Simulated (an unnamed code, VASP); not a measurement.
## Rb: VASP beside the unnamed code

```
Rb
1.0
    -2.74529    2.74529    2.74529
     2.74529   -2.74529    2.74529
     2.74529    2.74529   -2.74529
Rb
1
Direct
  0.00000 0.00000 0.00000
```

Alike in both runs: task single point; functional PBEsol; k mesh 10 × 10 × 10; occupations gaussian, width 0.1 eV; no spin polarisation.

|  | VASP | unnamed code |
| --- | --- | --- |
| version | VASP 6.6.1 | unnamed code |
| potentials or method | VASP PAW PBE potentials, release 64 (Rb_sv) | scalar-relativistic, plane waves, PAW |
| plane-wave cutoff (eV) | 520 | 420 |
| valence electrons in the cell | 9 | 9 |

```tsv
	VASP	unnamed code	unnamed code less VASP
gap on the k mesh at the Fermi level (eV)	none	none	-
pressure (GPa)	0.1	0.1	0.00
```

VASP's potentials were made for PBE, not for PBEsol. A gap of «none» marks a metal or a gap that the smearing closes. With one functional, cell and mesh, what is left measures potentials, basis and numerics.

Cost of the runs:

|  | VASP | unnamed code |
| --- | --- | --- |
| wall time | not given | 1.9 s |
| run on | 1 core | 1 thread |
| processor | Intel Xeon Platinum 8488C (Sapphire Rapids) | Arm Neoverse V2 |
| launch command | `mpirun -np 1 vasp_std > vasp.out` | `dft run input.yaml --threads 1 --pin off --max-ram 2560MiB --backend cpu --events-out ev --progress --plain --runs-dir out` |

Each run was timed once on a host shared with other jobs, which can slow it. A time includes anything else that the run computed. The unnamed code was a development build. These times show the scale of the cost.
